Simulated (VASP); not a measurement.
Wanted: the native input for a VASP 6.6.1 run.

```yaml
Task: single point
Functional: PBE
Potentials_or_basis: VASP PAW PBE potentials, release 64 (As)
Cutoff: 520 eV
k_mesh: 12 × 12 × 12
Occupations: gaussian, width 0.1 eV
Spin: no spin polarisation
Dipole_correction: no
Further_INCAR_settings: ALGO = Normal; EDIFF = 1e-07; NBANDS = 12
```

The structure of As lies in POSCAR:

```
As
1.0
    3.6682415147      0.0000000000      0.0000000000
   -1.8341207573      3.1767903389      0.0000000000
    0.0000000000      0.0000000000      3.5602713458
As
2
Direct
    0.6666666667      0.3333333333      0.2500000000
    0.3333333333      0.6666666667      0.7500000000
```

This isn't the form of As at room conditions, which is rhombohedral.

One way to write it, as run:

INCAR

```
SYSTEM = As
ALGO = Normal
EDIFF = 1E-7
ENCUT = 520
GGA = PE
ISIF = 2
ISMEAR = 0
LASPH = .True.
LCHARG = .True.
LELF = .True.
LREAL = .False.
LVHAR = .True.
LWAVE = .False.
NBANDS = 12
NELM = 100
PREC = Accurate
SIGMA = 0.1
```

KPOINTS

```
k-points
0
Gamma
  12 12 12
  0 0 0
```

Potentials or basis: VASP PAW PBE potentials, release 64 (As).

Run with:

```sh
$ cat potpaw_PBE.64/As/POTCAR > POTCAR
$ mpirun -np 1 vasp_std > vasp.out
```

Results of the run:

| Quantity | Value |
| --- | --- |
| Pressure | 0.1 GPa |
| Band gap on the k mesh | zero (bands 5 and 6 overlap by 3.68 eV) |

It took 26 s on 1 thread of Intel(R) Xeon(R) Platinum 8488C (Sapphire Rapids), on a shared host, peak memory 0.19 GiB.
